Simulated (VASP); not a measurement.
# P (Fm-3m) in VASP: notebook

Aim: see how the results for P move with the level of theory and the settings. Levels: LDA, r2SCAN. Tasks: electric field gradients.

All numbers are computed with VASP 6.6.1; they aren't measurements. Logs are shortened: lines on timing, memory, paths and dates and some standing lists are left out, and cuts for length are marked.

## 1. The cell of the first run

Symmetry: Fm-3m, No. 225, cubic system. Conventional cell: a = 3.876 Å, b = 3.876 Å, c = 3.876 Å, α = 90.00°, β = 90.00°, γ = 90.00°. P (site symmetry m-3m) has 12 P at 2.74 Å within 3.6 Å.

This isn't the form of P at room conditions, which is orthorhombic.

## 2. Electric field gradients, LDA

The input, INCAR:

```
PREC = Accurate
ENCUT = 400
EDIFF = 1E-8
ISMEAR = -1
SIGMA = 0.05
LREAL = False
LASPH = True
NELM = 120
ALGO = Normal
ISIF = 2
LWAVE = False
LCHARG = False
LEFG = True
NBANDS = 8
GGA_COMPAT = False
```

The input, KPOINTS:

```
Automatic mesh
0
Gamma
  20 20 20
```

The input, POSCAR:

```
P
1.0
    0.0000000000      1.9381902623      1.9381902623
    1.9381902623      0.0000000000      1.9381902623
    1.9381902623      1.9381902623      0.0000000000
P
1
Direct
    0.0000000000      0.0000000000      0.0000000000
```

Potentials or basis: VASP PAW LDA potentials, release 64 (P).

Command:

```bash
$ cat potpaw_LDA.64/P/POTCAR > POTCAR
$ mpirun -np 1 vasp_std > vasp.out
```

OUTCAR:

```text
PREC = Accurate
   ENCUT = 400
   EDIFF = 1E-8
   ISMEAR = -1
   LREAL = False
   LASPH = True
   NELM = 120
   ISIF = 2

 ion  position               nearest neighbor table
   1  0.000  0.000  0.000-

  LATTYP: Found a face centered cubic cell.
 ALAT       =     3.8763805246

  Lattice vectors:

 A1 = (   0.0000000000,   1.9381902623,   1.9381902623)
 A2 = (   1.9381902623,   0.0000000000,   1.9381902623)
 A3 = (   1.9381902623,   1.9381902623,   0.0000000000)

Analysis of symmetry for initial positions (statically):
=====================================================================
 Subroutine PRICEL returns:
 Original cell was already a primitive cell.

 Routine SETGRP: Setting up the symmetry group for a
 face centered cubic supercell.

 Subroutine GETGRP returns: Found 48 space group operations
 (whereof 48 operations were pure point group operations)
 out of a pool of 48 trial point group operations.

The static configuration has the point symmetry O_h .

Analysis of symmetry for dynamics (positions and initial velocities):
=====================================================================
 Subroutine PRICEL returns:
 Original cell was already a primitive cell.

 Routine SETGRP: Setting up the symmetry group for a
 face centered cubic supercell.

 Subroutine GETGRP returns: Found 48 space group operations
 (whereof 48 operations were pure point group operations)
 out of a pool of 48 trial point group operations.

The dynamic configuration has the point symmetry O_h .

 Subroutine INISYM returns: Found 48 space group operations
 (whereof 48 operations are pure point group operations),
 and found     1 'primitive' translations

----------------------------------------------------------------------------------------

                                     Primitive cell

  volume of cell :      14.5619

  direct lattice vectors                    reciprocal lattice vectors
     0.000000000  1.938190262  1.938190262    -0.257972610  0.257972610  0.257972610
     1.938190262  0.000000000  1.938190262     0.257972610 -0.257972610  0.257972610
     1.938190262  1.938190262  0.000000000     0.257972610  0.257972610 -0.257972610

  length of vectors
     2.741014955  2.741014955  2.741014955     0.446821667  0.446821667  0.446821667

  position of ions in fractional coordinates (direct lattice)
     0.000000000  0.000000000  0.000000000

  ion indices of the primitive-cell ions
   primitive index   ion index
                 1           1

----------------------------------------------------------------------------------------

 KPOINTS: Automatic mesh

Automatic generation of k-mesh.
 Grid dimensions read from file:
 generate k-points for:   20   20   20

 Generating k-lattice:

  Cartesian coordinates                     Fractional coordinates (reciprocal lattice)
    -0.012898630  0.012898630  0.012898630     0.050000000  0.000000000  0.000000000
     0.012898630 -0.012898630  0.012898630     0.000000000  0.050000000  0.000000000
     0.012898630  0.012898630 -0.012898630     0.000000000  0.000000000  0.050000000

  Length of vectors
     0.022341083  0.022341083  0.022341083

  Shift w.r.t. Gamma in fractional coordinates (k-lattice)
     0.000000000  0.000000000  0.000000000

 Subroutine IBZKPT returns following result:
 ===========================================

 Found    256 irreducible k-points:

 Following reciprocal coordinates:
            Coordinates               Weight
  0.000000  0.000000  0.000000      1.000000
  0.050000  0.000000  0.000000      8.000000
  0.100000  0.000000  0.000000      8.000000
  0.150000  0.000000  0.000000      8.000000
  0.200000  0.000000  0.000000      8.000000
  0.250000  0.000000  0.000000      8.000000
[... 16 lines left out ...]
 -0.400000  0.050000  0.000000     24.000000
 -0.350000  0.050000  0.000000     24.000000
 [... further k-points ...]
   k-points           NKPTS =    256   k-points in BZ     NKDIM =    256   number of bands    NBANDS=      8
   number of dos      NEDOS =    301   number of ions     NIONS =      1
   total plane-waves  NPLWV =   5832
   dimension x,y,z NGX =    18 NGY =   18 NGZ =   18
   dimension x,y,z NGXF=    36 NGYF=   36 NGZF=   36
   ions per type =               1
   NGX,Y,Z   is equivalent  to a cutoff of  10.92, 10.92, 10.92 a.u.
   NGXF,Y,Z  is equivalent  to a cutoff of  21.83, 21.83, 21.83 a.u.
 SYSTEM =  unknown system
   PREC   = accura    normal or accurate (medium, high low for compatibility)
   ISTART =      0    job   : 0-new  1-cont  2-samecut
   ICHARG =      2    charge: 1-file 2-atom 10-const
   ISPIN  =      1    spin polarized calculation?
   LNONCOLLINEAR =      F non collinear calculations
   LSORBIT =      F    spin-orbit coupling
   LASPH  =      T    aspherical Exc in radial PAW
   ENCUT  =  400.0 eV  29.40 Ry    5.42 a.u.   4.47  4.47  4.47*2*pi/ulx,y,z
   NELM   =    120;   NELMIN=  2; NELMDL= -5     # of ELM steps
   EDIFF  = 0.1E-07   stopping-criterion for ELM
   LREAL  =      F    real-space projection
   EDIFFG = 0.1E-06   stopping-criterion for IOM
   NSW    =      0    number of steps for IOM
   IBRION =     -1    ionic relax: 0-MD 1-quasi-New 2-CG
   NFREE  =      0    steps in history (QN), initial steepest desc. (CG)
   ISIF   =      2    stress and relaxation
   ISYM   =      2    0-nonsym 1-usesym 2-fastsym
   POTIM  = 0.5000    time-step for ionic-motion
   TEBEG  =    0.0;   TEEND  =   0.0 temperature during run
   PSTRESS=    0.0 pullay stress
   NELECT =       5.0000    total number of electrons
   NUPDOWN=      -1.0000    fix difference up-down
   EMIN   =  10.00;   EMAX   =-10.00  energy-range for DOS
   EFERMI =   0.00;   METHOD = LEGACY
   ISMEAR =    -1;   SIGMA  =   0.05  broadening in eV -4-tet -1-fermi 0-gaus
   EFERMI_NEDOS =   21; number of points for ismear=-14 and -15
   IALGO  =     38    algorithm
   IMIX   =      4    mixing-type and parameters
     AMIX     =   0.40;   BMIX     =  1.00
     AMIX_MAG =   1.60;   BMIX_MAG =  1.00
  volume/ion in A,a.u.               =      14.56        98.27
  Fermi-wavevector in a.u.,A,eV,Ry     =   1.146371  2.166327 17.880312  1.314166
  Thomas-Fermi vector in A             =   2.283055
   LORBIT       =      0    0 simple, 1 ext, 2 COOP (PROOUT), +10 PAW based schemes
   GGA     = CA    functional components
   LHFCALC =     F    Hartree Fock is set to
   AEXX    =    0.0000 exact exchange contribution
   IVDW    =     0    specifies the selected vdW correction
   LEPSILON=     F    determine dielectric tensor
   LRPA    =     F    only Hartree local field effects (RPA)
 non-spin polarized calculation
  energy-cutoff  :      400.00
  volume of cell :       14.56
 maximum number of plane-waves:       278
 NGX is ok and might be reduce to    18
   NGX =  9   NGY =  9   NGZ =  9

 number of electron       5.0000000 magnetization

 Free energy of the ion-electron system (eV)
  ---------------------------------------------------
  ext. energy  EPLUGINS =         0.00000000
  ---------------------------------------------------
  free energy    TOTEN  =        -5.29614198 eV

  energy without entropy =       -5.29182835  energy(sigma->0) =       -5.29398516

 E-fermi :   9.7233     XC(G=0): -11.5425

 val. band max:        9.6902475789   @ k =  -0.3500   0.4000   0.1000
 cond. band min:       9.7422660431   @ k =  -0.4500   0.5000   0.0500
 fundamental gap:      0.0520184642
 Fermi energy:         9.7233255739

 k-point     1 :       0.0000    0.0000    0.0000
  band No.  band energies     occupation
      1      -6.5558      2.00000
      2      16.3938      0.00000
      3      16.3938      0.00000
      4      16.3938      0.00000
      5      21.1606      0.00000
      6      21.1606      0.00000
      7      21.1606      0.00000
      8      27.3698      0.00000

 k-point     2 :       0.0500    0.0000    0.0000
  band No.  band energies     occupation
      1      -6.4862      2.00000
      2      15.8015      0.00000
      3      16.2900      0.00000
      4      16.2900      0.00000
      5      21.2146      0.00000
      6      21.3363      0.00000
      7      21.3363      0.00000
      8      27.0976      0.00000

 k-point     3 :       0.1000    0.0000    0.0000
  band No.  band energies     occupation
      1      -6.2774      2.00000
      2      14.3775      0.00000
      3      16.0271      0.00000
      4      16.0271      0.00000
      5      21.2270      0.00000
      6      21.7814      0.00000
      7      21.7814      0.00000
      8      26.4937      0.00000
[... 210 lines left out ...]
 k-point    23 :      -0.4000    0.0500    0.0000
  band No.  band energies     occupation
      1      -1.8666      2.00000
      2       3.3032      2.00000
      3      13.7644      0.00000
      4      14.5922      0.00000
      5      20.3612      0.00000
      6      20.5074      0.00000
      7      20.8131      0.00000
      8      26.7868      0.00000

 k-point    24 :      -0.3500    0.0500    0.0000
  band No.  band energies     occupation
      1      -2.8451      2.00000
      2       4.8158      2.00000
      3      13.7660      0.00000
      4      14.8357      0.00000
      5      20.7397      0.00000
      6      20.7634      0.00000
      7      20.9357      0.00000
      8      27.1828      0.00000

 [... further k-points ...]
[... 5 lines left out ...]
  --------------------------------------------------------------------------------------
  -------------------------------------------------------------------------------------
  Total       -0.4141552     -0.4141552     -0.4141552     -0.0000000     -0.0000000      0.0000000
  in kB      -45.5674231    -45.5674231    -45.5674231     -0.0000000     -0.0000000      0.0000000
  external PRESSURE =     -45.5674231 kB  Pullay stress =       0.0000000 kB

 VOLUME and BASIS-vectors are now :
 -----------------------------------------------------------------------------
  energy-cutoff  :      400.00
  volume of cell :       14.56
      direct lattice vectors                 reciprocal lattice vectors
     0.000000000  1.938190262  1.938190262    -0.257972610  0.257972610  0.257972610
     1.938190262  0.000000000  1.938190262     0.257972610 -0.257972610  0.257972610
     1.938190262  1.938190262  0.000000000     0.257972610  0.257972610 -0.257972610

 POSITION                                       TOTAL-FORCE (eV/Angst)
 -----------------------------------------------------------------------------------
      0.00000      0.00000      0.00000         0.000000     -0.000000     -0.000000
 -----------------------------------------------------------------------------------
    total drift:                                0.000000      0.000000     -0.000000

  FREE ENERGIE OF THE ION-ELECTRON SYSTEM (eV)
  ---------------------------------------------------
  free  energy   TOTEN  =        -5.2961419756 eV

  energy  without entropy=       -5.2918283464  energy(sigma->0) =       -5.29398516

 Electric field gradients (V/A^2)
---------------------------------------------------------------------
 ion       V_xx      V_yy      V_zz      V_xy      V_xz      V_yz
---------------------------------------------------------------------
   1       0.000    -0.000     0.000    -0.000    -0.000    -0.000
---------------------------------------------------------------------

 Electric field gradients after diagonalization (V/A^2)
 (convention: |V_zz| > |V_xx| > |V_yy|)
----------------------------------------------------------------------
 ion       V_xx      V_yy      V_zz     asymmetry (V_yy - V_xx)/ V_zz
----------------------------------------------------------------------
   1       0.000     0.000    -0.001       0.000
----------------------------------------------------------------------

           NMR quadrupolar parameters

 Cq : quadrupolar parameter    Cq=e*Q*V_zz/h
 eta: asymmetry parameters     (V_yy - V_xx)/ V_zz
 Q  : nuclear electric quadrupole moment in mb (millibarn)
----------------------------------------------------------------------
 ion       Cq(MHz)       eta       Q (mb)
----------------------------------------------------------------------
   1      -0.000       0.000       1.000
----------------------------------------------------------------------
```

It took 14 s on 1 thread of Intel Xeon 8481C, shared host; peak memory 0.12 GiB.

What came out:

| Quantity | Value |
| --- | --- |
| Free energy | -5.2961 eV |
| Pressure | -4.6 GPa |
| Band gap on the k mesh | zero (an odd number of electrons rules out a gap without spin polarisation) |
| Largest electric field gradient by atom | under 0.05 V/Å² on every atom |

Caveat: the cell stands under tension; an odd number of electrons without spin polarisation forces a metal; a magnetic or distorted state may lie lower.

## 3. Electric field gradients, r2SCAN

POSCAR is that of step 2.

The input, INCAR.step1:

```
PREC     = Accurate       # precision mode
ENCUT    = 440            # plane-wave cutoff, eV
ISMEAR   = -1             # smearing method
SIGMA    = 0.05           # smearing width, eV
LREAL    = F              # projectors in reciprocal space
LASPH    = T              # aspherical terms in the spheres
NELM     = 120            # most SCF steps
NBANDS   = 8              # bands
GGA      = PE             # functional
ALGO     = Normal         # electronic algorithm
EDIFF    = 1E-5           # SCF threshold, eV
LWAVE    = T              # write WAVECAR
LCHARG   = F              # write CHGCAR
GGA_COMPAT= F
```

The input, INCAR.step2:

```
PREC     = Accurate       # precision mode
ENCUT    = 440            # plane-wave cutoff, eV
EDIFF    = 1E-8           # SCF threshold, eV
ISMEAR   = -1             # smearing method
SIGMA    = 0.05           # smearing width, eV
LREAL    = F              # projectors in reciprocal space
LASPH    = T              # aspherical terms in the spheres
NELM     = 120            # most SCF steps
ALGO     = Normal         # electronic algorithm
ISIF     = 2              # what is computed and relaxed
LWAVE    = F              # write WAVECAR
LCHARG   = F              # write CHGCAR
METAGGA  = R2SCAN         # meta-GGA
LMIXTAU  = T            
LEFG     = T            
NBANDS   = 8              # bands
ISTART   = 1            
GGA_COMPAT= F
```

KPOINTS is that of step 2.

Potentials or basis: VASP PAW PBE potentials, release 64 (P).

Command:

```bash
$ cat potpaw_PBE.64/P/POTCAR > POTCAR
$ cp INCAR.step1 INCAR
$ mpirun -np 1 vasp_std > vasp.out
$ cp INCAR.step2 INCAR
$ mpirun -np 1 vasp_std > vasp.out
```

OUTCAR:

```text
PREC = Accurate
   ENCUT = 440
   EDIFF = 1E-8
   ISMEAR = -1
   LREAL = F
   LASPH = T
   NELM = 120
   ISIF = 2
   METAGGA = R2SCAN
   ISTART = 1

 ion  position               nearest neighbor table
   1  0.000  0.000  0.000-

  LATTYP: Found a face centered cubic cell.
 ALAT       =     3.8763805246

  Lattice vectors:

 A1 = (   0.0000000000,   1.9381902623,   1.9381902623)
 A2 = (   1.9381902623,   0.0000000000,   1.9381902623)
 A3 = (   1.9381902623,   1.9381902623,   0.0000000000)

Analysis of symmetry for initial positions (statically):
=====================================================================
 Subroutine PRICEL returns:
 Original cell was already a primitive cell.

 Routine SETGRP: Setting up the symmetry group for a
[... 445 lines left out ...]
  in kB        6.4823628      6.4823628      6.4823628     -0.0000000      0.0000000     -0.0000000
  external PRESSURE =       6.4823628 kB  Pullay stress =       0.0000000 kB

 VOLUME and BASIS-vectors are now :
 -----------------------------------------------------------------------------
  energy-cutoff  :      440.00
  volume of cell :       14.56
      direct lattice vectors                 reciprocal lattice vectors
     0.000000000  1.938190262  1.938190262    -0.257972610  0.257972610  0.257972610
     1.938190262  0.000000000  1.938190262     0.257972610 -0.257972610  0.257972610
     1.938190262  1.938190262  0.000000000     0.257972610  0.257972610 -0.257972610

 POSITION                                       TOTAL-FORCE (eV/Angst)
 -----------------------------------------------------------------------------------
      0.00000      0.00000      0.00000         0.000000      0.000000     -0.000000
 -----------------------------------------------------------------------------------
    total drift:                                0.000000     -0.000000     -0.000000

  FREE ENERGIE OF THE ION-ELECTRON SYSTEM (eV)
  ---------------------------------------------------
  free  energy   TOTEN  =        -7.8579383010 eV

  energy  without entropy=       -7.8536703741  energy(sigma->0) =       -7.85580434

 Electric field gradients (V/A^2)
---------------------------------------------------------------------
 ion       V_xx      V_yy      V_zz      V_xy      V_xz      V_yz
---------------------------------------------------------------------
   1      -0.000    -0.000    -0.000     0.000     0.000     0.000
---------------------------------------------------------------------

 Electric field gradients after diagonalization (V/A^2)
 (convention: |V_zz| > |V_xx| > |V_yy|)
----------------------------------------------------------------------
 ion       V_xx      V_yy      V_zz     asymmetry (V_yy - V_xx)/ V_zz
----------------------------------------------------------------------
   1      -0.000    -0.000     0.000       0.000
----------------------------------------------------------------------

           NMR quadrupolar parameters

 Cq : quadrupolar parameter    Cq=e*Q*V_zz/h
 eta: asymmetry parameters     (V_yy - V_xx)/ V_zz
 Q  : nuclear electric quadrupole moment in mb (millibarn)
----------------------------------------------------------------------
 ion       Cq(MHz)       eta       Q (mb)
----------------------------------------------------------------------
   1       0.000       0.000       1.000
----------------------------------------------------------------------
```

Wall time 2.7 min (1 thread of Intel Xeon 8481C, shared host); peak memory 0.13 GiB.

Results:

```
Free energy                             : -7.8579 eV
Pressure                                : 0.6 GPa
Band gap on the k mesh                  : zero (an odd number of electrons rules out a gap without spin polarisation)
Largest electric field gradient by atom : under 0.05 V/Å² on every atom
```

Caveat: the PAW data sets were made with another functional, which shifts forces and pressure a little; an odd number of electrons without spin polarisation forces a metal; a magnetic or distorted state may lie lower.

The gap in the log of VASP goes by the Fermi energy; the results here count the filled bands.